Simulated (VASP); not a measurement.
# FeSi (CsCl type) (Pm-3m) in VASP: single point with PBEsol

Aim: the single point of FeSi (CsCl type) with PBEsol.

Everything below comes from runs of VASP 6.6.1. Logs are shortened: lines on timing, memory, paths and dates and some standing lists are left out, and cuts for length are marked.

### Step 1. The cell of the first run

The structure is cubic, space group Pm-3m (No. 221). The conventional cell has a = 2.674 Å, b = 2.674 Å, c = 2.674 Å, α = 90.00°, β = 90.00°, γ = 90.00°. Within 3.1 Å of Fe (site symmetry m-3m) lie 8 Si at 2.32 Å and 6 Fe at 2.67 Å. Within 3.1 Å of Si (site symmetry m-3m) lie 8 Fe at 2.32 Å and 6 Si at 2.67 Å.

### Step 2. Single point, PBEsol (9.56 Å³/atom)

INCAR reads:

```
SYSTEM = FeSi
PREC     = Accurate       ! precision mode
ENCUT    = 520            ! plane-wave cutoff, eV
EDIFF    = 1E-6           ! SCF threshold, eV
ISMEAR   = 0              ! smearing method
SIGMA    = 0.05           ! smearing width, eV
LREAL    = .FALSE.        ! projectors in reciprocal space
LASPH    = .TRUE.         ! aspherical terms in the spheres
NELM     = 80             ! most SCF steps
ALGO     = Normal         ! electronic algorithm
ISIF     = 2              ! what is computed and relaxed
LWAVE    = .FALSE.        ! write WAVECAR
LCHARG   = .FALSE.        ! write CHGCAR
GGA      = PS             ! functional
NBANDS   = 13             ! bands
```

KPOINTS reads:

```
regular mesh
0
G
  18 18 18
  0 0 0
```

POSCAR reads:

```
FeSi
1.0
    2.6744055954      0.0000000000      0.0000000000
    0.0000000000      2.6744055954      0.0000000000
    0.0000000000      0.0000000000      2.6744055954
Fe Si
1 1
Direct
    0.0000000000      0.0000000000      0.0000000000
    0.5000000000      0.5000000000      0.5000000000
```

Potentials or basis: VASP PAW PBE potentials, release 64 (Fe, Si).

Command:

```
$ cat potpaw_PBE.64/Fe/POTCAR potpaw_PBE.64/Si/POTCAR > POTCAR
$ mpirun -np 1 vasp_std > vasp.out
```

OUTCAR:

```text
SYSTEM = FeSi
   PREC = Accurate
   ENCUT = 520
   EDIFF = 1E-6
   ISMEAR = 0
   LREAL = .FALSE.
   LASPH = .TRUE.
   NELM = 80
   ISIF = 2
   GGA = PS

 ion  position               nearest neighbor table
   1  0.000  0.000  0.000-   2 2.32   2 2.32   2 2.32   2 2.32   2 2.32   2 2.32   2 2.32   2 2.32

   2  0.500  0.500  0.500-   1 2.32   1 2.32   1 2.32   1 2.32   1 2.32   1 2.32   1 2.32   1 2.32

  LATTYP: Found a simple cubic cell.
 ALAT       =     2.6744055954

  Lattice vectors:

 A1 = (   2.6744055954,   0.0000000000,   0.0000000000)
 A2 = (   0.0000000000,   2.6744055954,   0.0000000000)
 A3 = (   0.0000000000,   0.0000000000,   2.6744055954)

Analysis of symmetry for initial positions (statically):
=====================================================================
 Subroutine PRICEL returns:
 Original cell was already a primitive cell.

 Routine SETGRP: Setting up the symmetry group for a
 simple cubic supercell.

 Subroutine GETGRP returns: Found 48 space group operations
 (whereof 48 operations were pure point group operations)
 out of a pool of 48 trial point group operations.

The static configuration has the point symmetry O_h .

Analysis of symmetry for dynamics (positions and initial velocities):
=====================================================================
 Subroutine PRICEL returns:
 Original cell was already a primitive cell.

 Routine SETGRP: Setting up the symmetry group for a
 simple cubic supercell.

 Subroutine GETGRP returns: Found 48 space group operations
 (whereof 48 operations were pure point group operations)
 out of a pool of 48 trial point group operations.

The dynamic configuration has the point symmetry O_h .

 Subroutine INISYM returns: Found 48 space group operations
 (whereof 48 operations are pure point group operations),
 and found     1 'primitive' translations

----------------------------------------------------------------------------------------

                                     Primitive cell

  volume of cell :      19.1285

  direct lattice vectors                    reciprocal lattice vectors
     2.674405595  0.000000000  0.000000000     0.373914862  0.000000000  0.000000000
     0.000000000  2.674405595  0.000000000     0.000000000  0.373914862  0.000000000
     0.000000000  0.000000000  2.674405595     0.000000000  0.000000000  0.373914862

  length of vectors
     2.674405595  2.674405595  2.674405595     0.373914862  0.373914862  0.373914862

  position of ions in fractional coordinates (direct lattice)
     0.000000000  0.000000000  0.000000000
     0.500000000  0.500000000  0.500000000

  ion indices of the primitive-cell ions
   primitive index   ion index
                 1           1
                 2           2

----------------------------------------------------------------------------------------

 KPOINTS: regular mesh

Automatic generation of k-mesh.
 Grid dimensions read from file:
 generate k-points for:   18   18   18

 Generating k-lattice:

  Cartesian coordinates                     Fractional coordinates (reciprocal lattice)
     0.020773048  0.000000000  0.000000000     0.055555556  0.000000000  0.000000000
     0.000000000  0.020773048  0.000000000     0.000000000  0.055555556  0.000000000
     0.000000000  0.000000000  0.020773048     0.000000000  0.000000000  0.055555556

  Length of vectors
     0.020773048  0.020773048  0.020773048

  Shift w.r.t. Gamma in fractional coordinates (k-lattice)
     0.000000000  0.000000000  0.000000000

 Subroutine IBZKPT returns following result:
 ===========================================

 Found    220 irreducible k-points:

 Following reciprocal coordinates:
            Coordinates               Weight
  0.000000  0.000000  0.000000      1.000000
  0.055556  0.000000  0.000000      6.000000
  0.111111  0.000000  0.000000      6.000000
  0.166667  0.000000  0.000000      6.000000
  0.222222  0.000000  0.000000      6.000000
  0.277778  0.000000  0.000000      6.000000
[... 16 lines left out ...]
  0.277778  0.111111  0.000000     24.000000
  0.333333  0.111111  0.000000     24.000000
 [... further k-points ...]
   k-points           NKPTS =    220   k-points in BZ     NKDIM =    220   number of bands    NBANDS=     13
   number of dos      NEDOS =    301   number of ions     NIONS =      2
   total plane-waves  NPLWV =   8000
   dimension x,y,z NGX =    20 NGY =   20 NGZ =   20
   dimension x,y,z NGXF=    40 NGYF=   40 NGZF=   40
   ions per type =               1   1
   NGX,Y,Z   is equivalent  to a cutoff of  12.43, 12.43, 12.43 a.u.
   NGXF,Y,Z  is equivalent  to a cutoff of  24.86, 24.86, 24.86 a.u.
 SYSTEM =  FeSi
   PREC   = accura    normal or accurate (medium, high low for compatibility)
   ISTART =      0    job   : 0-new  1-cont  2-samecut
   ICHARG =      2    charge: 1-file 2-atom 10-const
   ISPIN  =      1    spin polarized calculation?
   LNONCOLLINEAR =      F non collinear calculations
   LSORBIT =      F    spin-orbit coupling
   LASPH  =      T    aspherical Exc in radial PAW
   ENCUT  =  520.0 eV  38.22 Ry    6.18 a.u.   4.97  4.97  4.97*2*pi/ulx,y,z
   NELM   =     80;   NELMIN=  2; NELMDL= -5     # of ELM steps
   EDIFF  = 0.1E-05   stopping-criterion for ELM
   LREAL  =      F    real-space projection
   EDIFFG = 0.1E-04   stopping-criterion for IOM
   NSW    =      0    number of steps for IOM
   IBRION =     -1    ionic relax: 0-MD 1-quasi-New 2-CG
   NFREE  =      0    steps in history (QN), initial steepest desc. (CG)
   ISIF   =      2    stress and relaxation
   ISYM   =      2    0-nonsym 1-usesym 2-fastsym
   POTIM  = 0.5000    time-step for ionic-motion
   TEBEG  =    0.0;   TEEND  =   0.0 temperature during run
   PSTRESS=    0.0 pullay stress
   NELECT =      12.0000    total number of electrons
   NUPDOWN=      -1.0000    fix difference up-down
   EMIN   =  10.00;   EMAX   =-10.00  energy-range for DOS
   EFERMI =   0.00;   METHOD = LEGACY
   ISMEAR =     0;   SIGMA  =   0.05  broadening in eV -4-tet -1-fermi 0-gaus
   EFERMI_NEDOS =   21; number of points for ismear=-14 and -15
   IALGO  =     38    algorithm
   IMIX   =      4    mixing-type and parameters
     AMIX     =   0.40;   BMIX     =  1.00
     AMIX_MAG =   1.60;   BMIX_MAG =  1.00
  volume/ion in A,a.u.               =       9.56        64.54
  Fermi-wavevector in a.u.,A,eV,Ry     =   1.401440  2.648338 26.722322  1.964035
  Thomas-Fermi vector in A             =   2.524301
   LORBIT       =      0    0 simple, 1 ext, 2 COOP (PROOUT), +10 PAW based schemes
   GGA     = PS    functional components
   LHFCALC =     F    Hartree Fock is set to
   AEXX    =    0.0000 exact exchange contribution
   IVDW    =     0    specifies the selected vdW correction
   LEPSILON=     F    determine dielectric tensor
   LRPA    =     F    only Hartree local field effects (RPA)
 non-spin polarized calculation
 Gauss-broadening in eV      SIGMA  =   0.05
  energy-cutoff  :      520.00
  volume of cell :       19.13
 maximum number of plane-waves:       536
 NGX is ok and might be reduce to    20
   NGX =  9   NGY =  9   NGZ =  9

 number of electron      12.0000010 magnetization

 Free energy of the ion-electron system (eV)
  ---------------------------------------------------
  ext. energy  EPLUGINS =         0.00000000
  ---------------------------------------------------
  free energy    TOTEN  =       -15.87305783 eV

  energy without entropy =      -15.87207670  energy(sigma->0) =      -15.87256726

 E-fermi :  12.3560     XC(G=0): -13.6326

 val. band max:       12.3534117668   @ k =   0.5000   0.4444   0.0556
 cond. band min:      12.3562040569   @ k =   0.5000   0.5000   0.2222
 fundamental gap:      0.0027922901
 Fermi energy:        12.3559742155

 k-point     1 :       0.0000    0.0000    0.0000
  band No.  band energies     occupation
      1      -2.7938      2.00000
      2       7.8779      2.00000
      3       7.8779      2.00000
      4      11.3604      2.00000
      5      11.3604      2.00000
      6      11.3604      2.00000
      7      15.9239      0.00000
      8      15.9239      0.00000
      9      15.9239      0.00000
     10      20.6988      0.00000
     11      20.6988      0.00000
     12      27.3918      0.00000
     13      33.4637      0.00000

 k-point     2 :       0.0556    0.0000    0.0000
  band No.  band energies     occupation
      1      -2.7280      2.00000
      2       7.8453      2.00000
      3       7.9057      2.00000
      4      11.2806      2.00000
      5      11.2806      2.00000
      6      11.3670      2.00000
      7      15.5332      0.00000
      8      16.0550      0.00000
      9      16.0550      0.00000
     10      20.6517      0.00000
     11      21.0966      0.00000
     12      27.5808      0.00000
     13      32.8254      0.00000

 k-point     3 :       0.1111    0.0000    0.0000
  band No.  band energies     occupation
      1      -2.5314      2.00000
      2       7.7255      2.00000
      3       7.9868      2.00000
      4      11.0689      2.00000
      5      11.0689      2.00000
      6      11.3859      2.00000
      7      14.6898      0.00000
      8      16.4217      0.00000
      9      16.4217      0.00000
     10      20.5130      0.00000
     11      21.9554      0.00000
     12      28.1684      0.00000
     13      31.5263      0.00000
[... 305 lines left out ...]
 k-point    23 :       0.2778    0.1111    0.0000
  band No.  band energies     occupation
      1      -0.9546      2.00000
      2       6.3983      2.00000
      3       8.3664      2.00000
      4       9.9365      2.00000
      5      10.2383      2.00000
      6      11.2808      2.00000
      7      12.9809      0.00000
      8      16.7624      0.00000
      9      18.7689      0.00000
     10      20.7115      0.00000
     11      25.3776      0.00000
     12      25.7054      0.00000
     13      27.3510      0.00000

 k-point    24 :       0.3333    0.1111    0.0000
  band No.  band energies     occupation
      1      -0.2959      2.00000
      2       5.5136      2.00000
      3       8.5689      2.00000
      4       9.7407      2.00000
      5      10.0062      2.00000
      6      11.3234      2.00000
      7      12.7620      0.00000
      8      17.3220      0.00000
      9      19.5787      0.00000
     10      20.5713      0.00000
     11      24.5332      0.00000
     12      26.0545      0.00000
     13      26.0558      0.00000

 [... further k-points ...]

------------------------ aborting loop because EDIFF is reached ----------------------------------------

  FORCE on cell =-STRESS in cart. coord.  units (eV):
  Direction    XX          YY          ZZ          XY          YZ          ZX
  --------------------------------------------------------------------------------------
  -------------------------------------------------------------------------------------
  Total        2.3628989      2.3628989      2.3628989      0.0000000     -0.0000000      0.0000000
  in kB      197.9128067    197.9128067    197.9128067      0.0000000     -0.0000000      0.0000000
  external PRESSURE =     197.9128067 kB  Pullay stress =       0.0000000 kB

 VOLUME and BASIS-vectors are now :
 -----------------------------------------------------------------------------
  energy-cutoff  :      520.00
  volume of cell :       19.13
      direct lattice vectors                 reciprocal lattice vectors
     2.674405595  0.000000000  0.000000000     0.373914862  0.000000000  0.000000000
     0.000000000  2.674405595  0.000000000     0.000000000  0.373914862  0.000000000
     0.000000000  0.000000000  2.674405595     0.000000000  0.000000000  0.373914862

 POSITION                                       TOTAL-FORCE (eV/Angst)
 -----------------------------------------------------------------------------------
      0.00000      0.00000      0.00000         0.000000      0.000000      0.000000
      1.33720      1.33720      1.33720         0.000000      0.000000      0.000000
 -----------------------------------------------------------------------------------
    total drift:                                0.000000      0.000000      0.000000

  FREE ENERGIE OF THE ION-ELECTRON SYSTEM (eV)
  ---------------------------------------------------
  free  energy   TOTEN  =       -15.8730578271 eV

  energy  without entropy=      -15.8720766998  energy(sigma->0) =      -15.87256726
```

Run time: 27 s. Hardware: 1 thread of Intel Xeon Platinum 8488C (Sapphire Rapids), shared host; peak memory 0.17 GiB.

Results:

```
Free energy            : -15.8731 eV
Pressure               : 19.8 GPa
Band gap on the k mesh : zero (bands 6 and 7 overlap by 0.26 eV)
```

Levels at points of the mesh, in eV from the Fermi level:
```
           k point  band 2  band 3  band 4  band 5  band 6  band 7  band 8  band 9  band 10  band 11
(0.00, 0.00, 0.00)   -4.48   -4.48   -1.00   -1.00   -1.00    3.57    3.57    3.57     8.34     8.34
(0.50, 0.00, 0.00)   -9.51   -3.41   -2.74   -2.74   -0.77    0.37    6.48    9.62     9.62    10.22
(0.50, 0.50, 0.00)   -5.57   -5.57   -4.41   -2.15   -2.15   -0.03    2.91    3.03     9.13    14.48
(0.50, 0.50, 0.50)   -6.73   -6.73   -0.87    0.04    0.04    1.51    1.51    1.51     4.90     4.90
```

Caveat: the cell stands under pressure; the PAW data sets were made with another functional, which shifts forces and pressure a little; the run has no spin polarisation.
